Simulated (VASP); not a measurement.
Runs of VASP 6.6.1 on LiBr. It takes space group Fm-3m (No. 225, cubic). Conventional cell: a = 5.489 Å, b = 5.489 Å, c = 5.489 Å, α = 90.00°, β = 90.00°, γ = 90.00°. Li (site symmetry m-3m) has 6 Br at 2.74 Å within 3.6 Å. Within 3.6 Å of Br (site symmetry m-3m) lie 6 Li at 2.74 Å. 

```tsv
task	level	potentials or basis	cutoff (eV)	gap on the mesh (eV)	pressure (GPa)
electric field gradients	LDA	VASP PAW LDA potentials, release 64 (Li_sv, Br)	650	4.69	(c)
electric field gradients	PBEsol	VASP PAW PBE potentials, release 64 (Li_sv, Br)	650	4.80	(b)
single point	r2SCAN	VASP PAW PBE potentials, release 64 (Li_sv, Br)	830	5.90	-0.5
electric field gradients	r2SCAN	VASP PAW PBE potentials, release 64 (Li_sv, Br)	720	5.91	(a)
```

Alike in all rows: no spin polarisation; cell as given; k mesh 8 × 8 × 8; smearing fermi-dirac 0.03 eV.

**Question.** Fill in the values left out.

**Answer.** (a) -0.6; (b) -1.2; (c) -2.7.

Caveats: the PAW data sets were made with another functional, which shifts forces and pressure a little (at least some runs).

A k mesh can miss the band edges, and the runs leave out spin-orbit coupling on Br.

Run times: 4 timed runs behind this (inputs of 2 atoms) took 11 s to 1.8 min of wall time each, on one MPI rank of AMD EPYC 7R13 (Zen 3). For example: r2SCAN single point, 95 s. Launch command: `mpirun -np 1 vasp_std > vasp.out`. The hosts were shared, so the times are rough.
